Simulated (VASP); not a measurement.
# CF4 in VASP: a series of runs, part 2 of 2

VASP 6.6.1.

### 4 Single point, LDA

INCAR

```
PREC = Accurate
ENCUT = 520
EDIFF = 1E-6
ISMEAR = -1
SIGMA = 0.05
LREAL = Auto
LASPH = T
NELM = 80
ALGO = Normal
ISIF = 2
LWAVE = F
LCHARG = F
GGA = CA
NBANDS = 154
```

KPOINTS

```
Automatic mesh
0
Gamma
  1 1 1
```

POSCAR

```
CF4
1.0
    8.9958830000      0.0000000000      0.0000000000
    0.0000000000      8.9958830000      0.0000000000
    0.0000000000      0.0000000000      8.9958830000
C F
8 32
Direct
    0.2868645579      0.1292591289      0.5245399479
    0.3212691850      0.5542535402      0.8970436810
    0.8663518634      0.5559543182      0.8957653184
   -0.0556476779      0.6780657330      0.4272176506
    0.6935728266      0.3536506644      0.2804838613
    0.4814424554      0.8418184185      0.2501811106
    0.1955450065      0.1135074789      0.9459438279
    0.6505309151      0.9891302499      0.6905603374
    0.3635107304      0.2182887439      0.6155704782
    0.3128653407     -0.0119165623      0.5526305756
    0.1403197440      0.1527365351      0.5473059176
    0.3272719309      0.1661315515      0.3937356677
    0.2081730054      0.6360465115      0.9307813363
    0.3817746407      0.4902020180      1.0132079308
    0.2682782780      0.4445366842      0.8054239923
    0.4247387388      0.6292878642      0.8285790289
    0.9089046623      0.6662603326      0.9751127266
    0.9535473060      0.4476269867      0.9105165107
    0.7283665206      0.5183371104      0.9253677488
    0.8702536483      0.5981291664      0.7509546311
    0.0171300583      0.7182952468      0.5489399984
    0.0351049475      0.6100901935      0.3341083916
   -0.1673987979      0.5839115515      0.4610998164
   -0.1128071586      0.7924513914      0.3488707001
    0.6202726292      0.4778519240      0.2850970827
    0.7282887072      0.3256934311      0.4178911620
    0.6089118767      0.2455678892      0.2279709507
    0.8098037736      0.3674013991      0.1943666897
    0.4912914052      0.7363368332      0.1507467360
    0.5905368044      0.8187745439      0.3508716154
    0.4996730171      0.9698992306      0.1862296342
    0.3466585770      0.8404844750      0.3153553687
    0.2917890328      0.2105074066      0.9989791997
    0.1108618242      0.0572261778      1.0525926138
    0.1137520352      0.1865742362      0.8467540096
    0.2676446548      0.0068253444      0.8737552500
    0.6741750643      1.1173111078      0.7635492814
    0.5256737999      0.9338827550      0.7243535737
    0.6651264806      1.0080722482      0.5456496044
    0.7561347785      0.8972104239      0.7378152873
```

Potentials or basis: VASP PAW LDA potentials, release 64 (C, F).

On the command line:

```console
$ cat potpaw_LDA.64/C/POTCAR potpaw_LDA.64/F/POTCAR > POTCAR
$ mpirun -np 1 vasp_gam > vasp.out
```

OUTCAR:

```text
PREC = Accurate
   ENCUT = 520
   EDIFF = 1E-6
   ISMEAR = -1
   LREAL = Auto
   LASPH = T
   NELM = 80
   ISIF = 2
   GGA = CA

 ion  position               nearest neighbor table
   1  0.287  0.129  0.525-  12 1.28  10 1.32   9 1.34  11 1.35
   2  0.321  0.554  0.897-  13 1.29  16 1.30  14 1.31  15 1.37
   3  0.866  0.556  0.896-  18 1.26  17 1.28  19 1.31  20 1.36
   4  0.944  0.678  0.427-  22 1.32  21 1.33  24 1.35  23 1.35
   5  0.694  0.354  0.280-  25 1.30  26 1.30  28 1.31  27 1.32
   6  0.481  0.842  0.250-  31 1.30  29 1.31  32 1.35  30 1.35
   7  0.196  0.114  0.946-  33 1.32  34 1.33  36 1.33  35 1.33
   8  0.651  0.989  0.691-  38 1.27  39 1.32  40 1.33  37 1.34
   9  0.364  0.218  0.616-   1 1.34
  10  0.313  0.988  0.553-   1 1.32
  11  0.140  0.153  0.547-   1 1.35
  12  0.327  0.166  0.394-   1 1.28
  13  0.208  0.636  0.931-   2 1.29
  14  0.382  0.490  0.013-   2 1.31
[... 24 lines left out ...]
  39  0.665  0.008  0.546-   8 1.32
  40  0.756  0.897  0.738-   8 1.33

  LATTYP: Found a simple cubic cell.
 ALAT       =     8.9958830000

  Lattice vectors:

 A1 = (   8.9958830000,   0.0000000000,   0.0000000000)
[... 234 lines left out ...]
 Fermi energy:        -4.9812527741

 k-point     1 :       0.0000    0.0000    0.0000
  band No.  band energies     occupation
      1     -31.5743      2.00000
      2     -31.3702      2.00000
      3     -31.3553      2.00000
      4     -31.2920      2.00000
      5     -31.2336      2.00000
      6     -31.1875      2.00000
[... 132 lines left out ...]
    139       5.4873      0.00000
    140       5.5866      0.00000
 [bands above 140 left out]

------------------------ aborting loop because EDIFF is reached ----------------------------------------

  FORCE on cell =-STRESS in cart. coord.  units (eV):
  Direction    XX          YY          ZZ          XY          YZ          ZX
  --------------------------------------------------------------------------------------
  -------------------------------------------------------------------------------------
  Total        6.2767375     10.3607678      6.6150698     -3.1279137     -0.3582825     -0.8089970
  in kB       13.8137997     22.8019048     14.5583990     -6.8838904     -0.7885056     -1.7804349
  external PRESSURE =      17.0580345 kB  Pullay stress =       0.0000000 kB

 VOLUME and BASIS-vectors are now :
 -----------------------------------------------------------------------------
  energy-cutoff  :      520.00
  volume of cell :      728.00
      direct lattice vectors                 reciprocal lattice vectors
     8.995883000  0.000000000  0.000000000     0.111161962  0.000000000  0.000000000
     0.000000000  8.995883000  0.000000000     0.000000000  0.111161962  0.000000000
     0.000000000  0.000000000  8.995883000     0.000000000  0.000000000  0.111161962

 POSITION                                       TOTAL-FORCE (eV/Angst)
 -----------------------------------------------------------------------------------
      2.58060      1.16280      4.71870        -1.114028      0.515643      2.082172
      2.89010      4.98600      8.06970        -0.027114     -2.199127     -1.251811
      7.79360      5.00130      8.05820        -1.528981      1.228406     -2.675355
      8.49528      6.09980      3.84320        -0.807011     -0.268613     -0.835435
      6.23930      3.18140      2.52320        -0.642258     -0.269100      0.053296
      4.33100      7.57290      2.25060         0.124877     -0.458339      1.204017
[... 32 lines left out ...]
      5.98340      0.07262      4.90860        -0.152705      0.349701     -0.205377
      6.80210      8.07120      6.63730         0.636604     -0.607175     -0.102981
 -----------------------------------------------------------------------------------
    total drift:                                0.002716     -0.000390      0.020825

  FREE ENERGIE OF THE ION-ELECTRON SYSTEM (eV)
  ---------------------------------------------------
  free  energy   TOTEN  =      -226.2860089692 eV

  energy  without entropy=     -226.2860089692  energy(sigma->0) =     -226.28600897
```

OSZICAR:

```text
N       E                     dE             d eps       ncg     rms          rms(c)
DAV:   1     0.251097287403E+04    0.25110E+04   -0.16221E+05   348   0.161E+03
DAV:   2    -0.468053171646E+02   -0.25578E+04   -0.24849E+04   382   0.407E+02
DAV:   3    -0.236493471270E+03   -0.18969E+03   -0.18905E+03   344   0.120E+02
DAV:   4    -0.239858427101E+03   -0.33650E+01   -0.33585E+01   352   0.175E+01
DAV:   5    -0.239955399095E+03   -0.96972E-01   -0.96878E-01   360   0.279E+00    0.275E+01
DAV:   6    -0.226801469066E+03    0.13154E+02   -0.56911E+01   360   0.213E+01    0.125E+01
DAV:   7    -0.226474340365E+03    0.32713E+00   -0.37630E+00   360   0.578E+00    0.614E+00
DAV:   8    -0.226289034862E+03    0.18531E+00   -0.26661E-01   368   0.193E+00    0.123E+00
DAV:   9    -0.226286008829E+03    0.30260E-02   -0.50822E-02   360   0.797E-01    0.300E-01
DAV:  10    -0.226285986011E+03    0.22818E-04   -0.60716E-03   360   0.284E-01    0.119E-01
DAV:  11    -0.226285953217E+03    0.32795E-04   -0.61421E-04   360   0.122E-01    0.502E-02
DAV:  12    -0.226285992332E+03   -0.39115E-04   -0.16031E-04   360   0.702E-02    0.213E-02
DAV:  13    -0.226286002426E+03   -0.10095E-04   -0.91158E-05   368   0.664E-02    0.131E-02
DAV:  14    -0.226286006357E+03   -0.39307E-05   -0.36376E-05   360   0.456E-02    0.114E-02
DAV:  15    -0.226286008701E+03   -0.23439E-05   -0.25020E-05   360   0.226E-02    0.815E-03
DAV:  16    -0.226286008969E+03   -0.26838E-06   -0.28726E-06   272   0.900E-03
   1 F= -.22628601E+03 E0= -.22628601E+03  d E =-.929769E-11
```

stdout:

```text
POSCAR found type information on POSCAR C F
 POSCAR found :  2 types and      40 ions
 scaLAPACK will be used
 LDA part: xc-table for (Slater(with rela. corr.)+CA(PZ))
 , standard interpolation
 POSCAR, INCAR and KPOINTS ok, starting setup
 FFT: planning ... GRIDC
 FFT: planning ... GRID_SOFT
 FFT: planning ... GRID
 WAVECAR not read
 entering main loop
```

It took 4.2 min on 1 thread of AMD EPYC 7R43 (Zen 3), shared host; peak memory 0.44 GiB.

What came out:

```
Free energy            : -226.2860 eV
Pressure               : 1.7 GPa
Largest force          : 3.663 eV/Å
Band gap on the k mesh : 8.58 eV
```

Forces in eV/Å, atoms in the order of the input:
```
C   -1.114  0.516  2.082
C   -0.027 -2.199 -1.252
C   -1.529  1.228 -2.675
C   -0.807 -0.269 -0.835
C   -0.642 -0.269  0.053
C    0.125 -0.458  1.204
C   -0.073  0.547 -0.871
C    2.729  0.916  0.504
F    0.024 -0.309  0.737
F    0.229 -0.263  0.074
F    0.540  0.046 -0.364
F    0.184  0.080 -2.566
F   -0.842  1.156  0.708
F   -0.002 -0.171  0.864
F    0.526  0.602  0.299
F    0.453  0.749 -0.635
F    0.393  1.828  1.573
F    2.035 -2.968  0.686
F   -0.900 -0.233  0.541
F   -0.145  0.067  0.112
F   -0.432  0.277 -0.623
F    0.620 -0.469  0.023
F    0.634  0.737  0.160
F    0.218 -0.024  1.124
F   -1.152  1.611 -0.745
F    0.979 -1.072  1.302
F   -0.395 -0.457 -0.257
F    1.076  0.053 -0.420
F   -0.260 -0.794 -0.616
F   -0.871  0.185 -0.272
F    0.219  1.198 -0.417
F    0.681 -0.314 -0.188
F    0.383 -0.124  0.735
F    0.217  0.032 -0.102
F   -0.610 -0.175  0.060
F    0.076 -0.401  0.281
F   -0.433  0.173 -0.450
F   -2.589 -0.774  0.475
F   -0.153  0.350 -0.205
F    0.637 -0.607 -0.103
```

Caveat: the k points lie up to 0.70 Å⁻¹ apart.
